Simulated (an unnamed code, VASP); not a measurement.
# MoS2: VASP beside the unnamed code

```
Mo S
1.0
     3.18558    0.00000    0.00000
    -1.59279    2.75880    0.00000
     0.00000    0.00000   14.51045
Mo S
2 4
Direct
  0.40130 0.80260 0.25000
  0.73463 0.46926 0.75000
  0.33333 0.66667 0.64232
  0.66667 0.33333 0.14232
  0.33333 0.66667 0.85768
  0.66667 0.33333 0.35768
```

Change from the starting cell: all Mo atoms moved +0.375 Å, as atom 1 along Cartesian [0 1 0].

Alike in both runs: task single point; functional PBE; k mesh 12 × 12 × 2; occupations gaussian, width 0.05 eV; no spin polarisation.

|  | VASP | unnamed code |
| --- | --- | --- |
| version | VASP 6.6.1 | unnamed code |
| potentials or method | VASP PAW PBE potentials, release 64 (Mo_sv, S) | scalar-relativistic, plane waves, PAW |
| plane-wave cutoff (eV) | 500 | 420 |
| valence electrons in the cell | 52 | 52 |

```csv
,VASP,unnamed code,unnamed code less VASP
gap on the k mesh at the Fermi level (eV),0.03,0.03,+0.004
least direct gap on the mesh (eV),0.39,0.39,+0.003
pressure (GPa),7.2,7.4,+0.16
"traceless stress, the component that is largest in VASP (GPa)",4.50,4.57,+0.064
rms of the force components (eV/Å),2.751,2.762,+0.0111
```

Atom by atom the forces differ by 0.015 eV/Å (rms over components). The functional is the same, so the differences come from potentials, cutoffs and numerics.

Run times:

- unnamed code: 58 s of wall time on 1 thread of an Intel Xeon at 2.5 GHz (Skylake/Cascade Lake), started by `dft run input.yaml --threads 1 --pin off --max-ram 2560MiB --backend cpu --events-out ev --progress --plain --runs-dir out`.

Each run was timed once on a shared host, so it is rough. A run may also have computed things that aren't shown. The unnamed code was a development build. These times show the scale of the cost.
